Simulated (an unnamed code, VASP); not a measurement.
**One calculation of Ti, two programs**

The input INCAR:

```
SYSTEM = Ti
PREC = Accurate
ENCUT = 520
EDIFF = 1E-6
ISMEAR = 0
SIGMA = 0.15
LREAL = .False.
LASPH = .True.
NELM = 60
ALGO = Fast
ISIF = 2
LWAVE = .False.
LCHARG = .False.
GGA = PS
NBANDS = 19
```

KPOINTS

```
Automatic mesh
0
Gamma
  18 18 10
  0 0 0
```

POSCAR

```
Ti
1.0
    2.8319979460      0.0000000000      0.0000000000
   -1.4159989730      2.4525821647      0.0000000000
    0.0000000000      0.0000000000      4.6860000000
Ti
2
Direct
    0.3333333333      0.6666666667      0.2500000000
    0.6666666667      0.3333333333      0.7500000000
```

Input for the unnamed code:

```yaml
crystal:
  lattice:
    - [2.831997946, 0.0, 0.0]
    - [-1.415998973, 2.4525821647, 0.0]
    - [0.0, 0.0, 4.686]
  atoms:
    - { symbol: Ti, position: [0.3333333333, 0.6666666667, 0.25] }
    - { symbol: Ti, position: [0.6666666667, 0.3333333333, 0.75] }
basis:
  ecutwfc: 420
kpoints:
  mp_grid: { grid: [18, 18, 10] }
hamiltonian:
  xc: pbesol
scf:
  occupations: { method: gaussian, width: 0.15 }
output:
  forces: true
  stress: true
  eigenvalues: true
```

Change from the starting cell: strain -0.040 along x and y, +0.000 along z, atoms carried along.

Alike in both runs: task single point; functional PBEsol; k mesh 18 × 18 × 10; occupations gaussian, width 0.15 eV; no spin polarisation.

```csv
,VASP,unnamed code
version,VASP 6.6.1,unnamed code
potentials or method,"VASP PAW PBE potentials, release 64 (Ti_sv)","scalar-relativistic, plane waves, PAW"
plane-wave cutoff (eV),520,420
valence electrons in the cell,24,24
```

The unnamed code gave:

```
gap on the k mesh at the Fermi level (eV)                     : none
pressure (GPa)                                                : 3.4
traceless stress, the component that is largest in VASP (GPa) : -3.39
```

Which values does VASP return?

gap on the k mesh at the Fermi level (eV): none; pressure (GPa): 3.0; traceless stress, the component that is largest in VASP (GPa): -3.37.

VASP's potentials were made for PBE, not for PBEsol. A gap of «none» marks a metal or a gap that the smearing closes. With one functional, cell and mesh, what is left measures potentials, basis and numerics.

How long it took:

- unnamed code: 14 s of wall time on 1 thread of an Intel Xeon at 2.5 GHz (Skylake/Cascade Lake), started by `dft run input.yaml --threads 1 --pin off --max-ram 2560MiB --backend cpu --events-out ev --progress --plain --runs-dir out`.

Each run was timed once on a host shared with other jobs, which can slow it. A run may also have computed things that aren't shown. The unnamed code was a development build. These times show the scale of the cost.
